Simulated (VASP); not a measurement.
# Mg64O65 (a cell with a defect) in VASP: a series of runs, part 2 of 2

VASP 6.6.1. Earlier steps stand in the parts before.

## 3. Single point, PBE

The input, INCAR:

```
SYSTEM = Mg64O65
PREC = Accurate
ENCUT = 520
EDIFF = 1E-6
ISMEAR = -1
SIGMA = 0.01
LREAL = Auto
LASPH = .True.
NELM = 120
ALGO = Normal
ISIF = 2
LWAVE = .False.
LCHARG = .False.
GGA = PE
NELECT = 520.0
NBANDS = 329
GGA_COMPAT = .False.
ISYM = -1
```

The input, KPOINTS:

```
explicit points
1
Reciprocal
  0.25000000   0.25000000   0.25000000 1
```

The input, POSCAR:

```
Mg64O65
1.0
    0.0000000000      8.5087624600      8.5087624600
    8.5087624600      0.0000000000      8.5087624600
    8.5087624600      8.5087624600      0.0000000000
Mg O
64 65
Direct
    0.0015274800      0.0003442400     -0.0012413400
    0.0015171100      0.0003480800      0.2493485500
    0.0010707700     -0.0001984500      0.4989496700
    0.0010662600     -0.0001965700      0.7501671300
    0.0014170100      0.2459202700      0.0013239100
    0.0010561800      0.2499929800      0.2487578100
[... 121 lines left out ...]
    0.8740471100      0.8779879300      0.8748133900
    0.0629626900      0.5630661200      0.8119297000
```

Potentials or basis: VASP PAW PBE potentials, release 64 (Mg, O).

Command:

```bash
$ cat potpaw_PBE.64/Mg/POTCAR potpaw_PBE.64/O/POTCAR > POTCAR
$ mpirun -np 1 vasp_std > vasp.out
```

It took 32 min on 1 thread of Intel Xeon Platinum 8259CL at 2.50GHz (Skylake/Cascade Lake), shared host; peak memory 1.4 GiB.

The run converged. Its results:

* Free energy: -751.8502 eV
* Largest force: 0.024 eV/Å

Forces on the atoms (eV/Å):
```
Mg  -0.004  0.000  0.005
Mg   0.001  0.004  0.004
Mg  -0.001 -0.002  0.002
Mg   0.004 -0.001  0.002
Mg  -0.004  0.004  0.005
Mg  -0.001  0.002 -0.003
Mg  -0.001  0.002  0.001
Mg  -0.003  0.001 -0.005
Mg  -0.008 -0.008  0.010
Mg   0.003  0.004 -0.001
Mg  -0.002 -0.002  0.001
Mg   0.007  0.010  0.007
Mg  -0.009  0.003  0.002
Mg  -0.004  0.003 -0.001
Mg  -0.002  0.009  0.002
Mg  -0.013  0.010 -0.018
Mg   0.005 -0.004  0.002
Mg   0.000 -0.005 -0.006
Mg   0.005 -0.004 -0.007
Mg   0.004  0.001 -0.006
Mg  -0.003 -0.007 -0.004
Mg   0.004 -0.003 -0.005
Mg   0.003 -0.003 -0.006
Mg   0.007  0.004 -0.004
Mg   0.003 -0.009  0.002
Mg   0.004 -0.004 -0.001
Mg   0.008 -0.002  0.002
Mg   0.011 -0.011 -0.017
Mg  -0.003 -0.002 -0.005
Mg   0.003  0.003 -0.006
Mg  -0.003 -0.003 -0.006
Mg   0.002  0.003 -0.008
Mg  -0.006 -0.007  0.000
Mg   0.001  0.002  0.000
Mg  -0.001 -0.001  0.003
Mg   0.004  0.005 -0.001
Mg  -0.004 -0.004  0.004
Mg  -0.001  0.001 -0.002
Mg   0.004  0.005  0.003
Mg  -0.002  0.004 -0.001
Mg   0.000 -0.004  0.006
Mg   0.004  0.001  0.004
Mg  -0.003 -0.001  0.003
Mg  -0.001  0.005  0.003
Mg  -0.004  0.005  0.003
Mg  -0.006  0.000 -0.005
Mg  -0.004  0.005 -0.006
Mg   0.000  0.005 -0.006
Mg  -0.005 -0.004  0.004
Mg   0.000  0.000 -0.002
Mg   0.005  0.005  0.003
Mg   0.004 -0.002 -0.001
Mg  -0.003 -0.003  0.004
Mg   0.003  0.004  0.003
Mg  -0.003 -0.002 -0.002
Mg   0.003  0.002 -0.001
Mg   0.004 -0.003  0.007
Mg   0.002  0.000 -0.002
Mg   0.001 -0.001  0.002
Mg   0.002 -0.002 -0.004
Mg  -0.007 -0.004 -0.004
Mg  -0.003  0.004 -0.005
Mg  -0.003  0.004 -0.005
Mg   0.005  0.007 -0.004
O   -0.009  0.003  0.001
O    0.000  0.001  0.007
O   -0.002  0.002  0.005
O   -0.006  0.004 -0.001
O   -0.002  0.006  0.000
O   -0.004  0.002  0.002
O   -0.003  0.003  0.004
O    0.012 -0.012  0.010
O   -0.001 -0.001  0.014
O   -0.004 -0.004  0.010
O    0.006  0.003 -0.007
O    0.003  0.002  0.001
O    0.002 -0.001 -0.002
O   -0.007 -0.002  0.003
O   -0.001  0.001  0.010
O    0.001  0.006  0.001
O    0.002 -0.001 -0.003
O    0.002 -0.005 -0.001
O    0.003  0.003 -0.003
O   -0.008  0.002 -0.006
O    0.003 -0.006  0.000
O    0.000 -0.002  0.005
O   -0.001 -0.003 -0.003
O   -0.002  0.005  0.000
O    0.000  0.002 -0.002
O    0.000 -0.006  0.002
O    0.001 -0.001  0.009
O    0.007  0.000  0.000
O    0.003  0.004  0.002
O   -0.003 -0.002  0.003
O    0.004  0.005 -0.001
O   -0.003 -0.004  0.002
O   -0.001 -0.002 -0.001
O    0.000 -0.001  0.004
O   -0.004 -0.003  0.002
O    0.003  0.002  0.002
O    0.003  0.001  0.000
O   -0.005 -0.001 -0.002
O    0.000  0.005 -0.001
O    0.000  0.001  0.000
O    0.001 -0.007 -0.002
O    0.003  0.000  0.005
O    0.000 -0.001  0.004
O    0.004 -0.008 -0.002
O   -0.002  0.002 -0.003
O   -0.003  0.002 -0.001
O    0.003  0.001 -0.002
O    0.001 -0.005 -0.007
O    0.003  0.002  0.001
O   -0.003 -0.007 -0.001
O    0.004  0.001  0.001
O    0.002  0.000 -0.001
O   -0.001  0.000 -0.003
O    0.001  0.001 -0.005
O   -0.001  0.000 -0.003
O    0.001 -0.001 -0.006
O    0.007 -0.003 -0.003
O    0.002 -0.005  0.003
O    0.002 -0.005  0.002
O   -0.012  0.012  0.009
O   -0.005  0.003 -0.001
O   -0.002  0.000  0.005
O   -0.003 -0.002 -0.002
O    0.005 -0.002  0.000
O    0.002  0.002  0.002
```

Levels at points of the mesh, in eV from the Fermi level:
| k point | band 258 | band 259 | band 260 | band 261 | band 262 | band 263 |
| --- | --- | --- | --- | --- | --- | --- |
| (0.25, 0.25, 0.25) | -0.29 | -0.27 | -0.27 | 2.08 | 3.49 | 4.09 |

Caveat: the cell carries a net charge on a neutralising background, which shifts energy and pressure; the cell is charged against a uniform background, so pressure and absolute levels hang on convention.

## 4. Single point, HSE06

The input, POSCAR:

```
Mg64O65
1.0
    0.0000000000      8.5087624600      8.5087624600
    8.5087624600      0.0000000000      8.5087624600
    8.5087624600      8.5087624600      0.0000000000
Mg O
64 65
Direct
    0.0007309700     -0.0001827600     -0.0002721900
    0.0007549800     -0.0002153200      0.2497478600
   -0.0017720100      0.0046202800      0.4982392600
   -0.0018126900      0.0046873900      0.7488851900
    0.0007486000      0.2498163800     -0.0002956800
    0.0006995800      0.2502222400      0.2501824000
[... 121 lines left out ...]
    0.8725528100      0.8764452900      0.8763329700
    0.1875374500      0.6874376700      0.6877327900
```

The input, INCAR.step1:

```
PREC = Accurate
ENCUT = 520
EDIFF = 1E-5
ISMEAR = -1
SIGMA = 0.01
LREAL = Auto
LASPH = True
NELM = 80
ALGO = Normal
ISIF = 2
LWAVE = True
NBANDS = 329
GGA = PE
NELECT = 520.0
LUSENCCL = False
```

The input, INCAR.step2:

```
PREC = Accurate
ENCUT = 520
EDIFF = 1E-6
ISMEAR = -1
SIGMA = 0.01
LREAL = Auto
LASPH = True
NELM = 80
ALGO = Normal
ISIF = 2
LWAVE = False
LCHARG = True
GGA = PE
LHFCALC = True
HFSCREEN = 0.2079
PRECFOCK = Fast
LELF = True
LVHAR = True
NBANDS = 329
ISTART = 1
NELECT = 520.0
LUSENCCL = False
```

The input, KPOINTS:

```
regular mesh
0
Gamma
  1 1 1
```

Command:

```bash
$ cat potpaw_PBE.64/Mg/POTCAR potpaw_PBE.64/O/POTCAR > POTCAR
$ cp INCAR.step1 INCAR
$ mpirun -np 1 vasp_gam > vasp.out
$ cp INCAR.step2 INCAR
$ mpirun -np 1 vasp_gam > vasp.out
```

It took 21 min on 1 × NVIDIA H100 80GB with 1 thread of AMD EPYC 7R13 (Zen 3), shared host; peak memory 1.9 GiB.

The run converged. Its results:

- Free energy: -900.4979 eV
- Largest force: 0.142 eV/Å

Forces on the atoms (eV/Å):
```
Mg  -0.010  0.008  0.009
Mg  -0.007  0.008  0.008
Mg   0.027  0.082  0.027
Mg  -0.082 -0.026  0.029
Mg  -0.007  0.008  0.007
Mg   0.004  0.032  0.031
Mg   0.002 -0.001  0.001
Mg  -0.030 -0.004  0.031
Mg   0.027  0.028  0.082
Mg   0.002  0.003 -0.001
Mg   0.000  0.001  0.000
Mg  -0.028 -0.028  0.083
Mg  -0.082  0.029 -0.027
Mg  -0.032  0.032 -0.005
Mg  -0.028  0.081 -0.028
Mg  -0.079  0.081  0.081
Mg   0.002 -0.003 -0.003
Mg   0.010  0.002 -0.001
Mg   0.029 -0.026 -0.082
Mg  -0.001 -0.010 -0.003
Mg   0.010 -0.002  0.002
Mg   0.004 -0.031 -0.031
Mg   0.030 -0.005 -0.032
Mg   0.001 -0.011  0.001
Mg   0.028 -0.080 -0.027
Mg   0.031 -0.030 -0.005
Mg   0.081 -0.028 -0.027
Mg   0.084 -0.079  0.083
Mg  -0.001 -0.001 -0.010
Mg   0.000  0.001 -0.010
Mg   0.080  0.078 -0.077
Mg  -0.081 -0.079 -0.081
Mg   0.003  0.003  0.003
Mg  -0.007 -0.006 -0.009
Mg   0.009  0.008 -0.010
Mg  -0.003 -0.004  0.002
Mg  -0.007 -0.007 -0.007
Mg   0.002 -0.001 -0.001
Mg   0.007  0.007 -0.007
Mg   0.002 -0.003  0.011
Mg   0.009 -0.009  0.009
Mg   0.008 -0.006  0.008
Mg   0.082  0.027  0.027
Mg  -0.026 -0.080  0.029
Mg  -0.002  0.003 -0.002
Mg   0.001  0.012 -0.001
Mg  -0.026  0.030 -0.080
Mg  -0.009 -0.001 -0.002
Mg  -0.008 -0.006 -0.007
Mg  -0.002  0.002 -0.001
Mg   0.008  0.008 -0.007
Mg  -0.002  0.001  0.010
Mg   0.000  0.000  0.002
Mg   0.004  0.002  0.003
Mg   0.031  0.032  0.004
Mg  -0.030 -0.032  0.004
Mg   0.009 -0.005  0.008
Mg   0.031  0.006  0.031
Mg  -0.001  0.002  0.002
Mg  -0.004 -0.030  0.032
Mg  -0.001  0.011  0.002
Mg  -0.032  0.006 -0.031
Mg  -0.005  0.032 -0.031
Mg  -0.010  0.001  0.001
O   -0.003 -0.005 -0.006
O    0.004 -0.024  0.024
O    0.023  0.002  0.024
O    0.003  0.003  0.000
O    0.005  0.022 -0.023
O   -0.011  0.006  0.006
O   -0.025  0.000 -0.025
O   -0.019  0.017 -0.023
O    0.024  0.024  0.001
O   -0.025 -0.026 -0.002
O   -0.074 -0.071 -0.076
O    0.076  0.074 -0.076
O    0.004 -0.003  0.004
O   -0.019 -0.022  0.015
O    0.076 -0.077  0.076
O    0.024  0.015  0.015
O   -0.003  0.003  0.004
O    0.000 -0.003 -0.002
O    0.000  0.005  0.004
O   -0.005  0.002 -0.005
O    0.000 -0.004 -0.003
O    0.002  0.003  0.001
O   -0.022  0.017 -0.019
O   -0.016  0.025 -0.017
O   -0.001  0.003  0.002
O   -0.021 -0.020  0.015
O   -0.078  0.075  0.075
O    0.014  0.023  0.014
O   -0.005 -0.006  0.002
O   -0.015 -0.016  0.022
O    0.014  0.015  0.027
O    0.005  0.005  0.006
O    0.002  0.002  0.002
O   -0.002 -0.003  0.007
O   -0.004 -0.005 -0.003
O    0.004  0.004 -0.003
O   -0.003  0.007 -0.002
O   -0.001 -0.001  0.000
O   -0.023  0.023  0.004
O   -0.003 -0.004  0.000
O   -0.005 -0.005 -0.005
O   -0.024  0.003  0.023
O    0.000  0.024  0.022
O    0.002  0.003 -0.002
O    0.003 -0.004  0.002
O   -0.002 -0.002 -0.003
O    0.003 -0.001  0.004
O    0.002 -0.004 -0.004
O    0.007 -0.003 -0.003
O   -0.001 -0.002 -0.001
O    0.023 -0.024  0.005
O   -0.005 -0.004  0.001
O   -0.001 -0.002 -0.003
O   -0.008 -0.007 -0.006
O    0.006  0.005 -0.012
O    0.001  0.002  0.002
O    0.023  0.004 -0.023
O    0.008 -0.013  0.007
O   -0.002 -0.026 -0.026
O    0.016 -0.020 -0.023
O   -0.003  0.000 -0.002
O    0.004  0.000  0.002
O    0.018 -0.022 -0.019
O    0.023 -0.014 -0.016
O   -0.002 -0.002 -0.001
```

Levels at points of the mesh, in eV from the Fermi level:
```csv
k point,band 256,band 257,band 258,band 259,band 260,band 261,band 262,band 263,band 264,band 265
"(0.00, 0.00, 0.00)",-2.35,-2.17,-0.28,-0.28,-0.27,3.45,5.82,5.82,5.82,5.87
```

Caveat: the k points lie up to 0.64 Å⁻¹ apart; the cell carries a net charge on a neutralising background, which shifts energy and pressure; the cell is charged against a uniform background, so pressure and absolute levels hang on convention; the PAW data sets were made with another functional, which shifts forces and pressure a little.
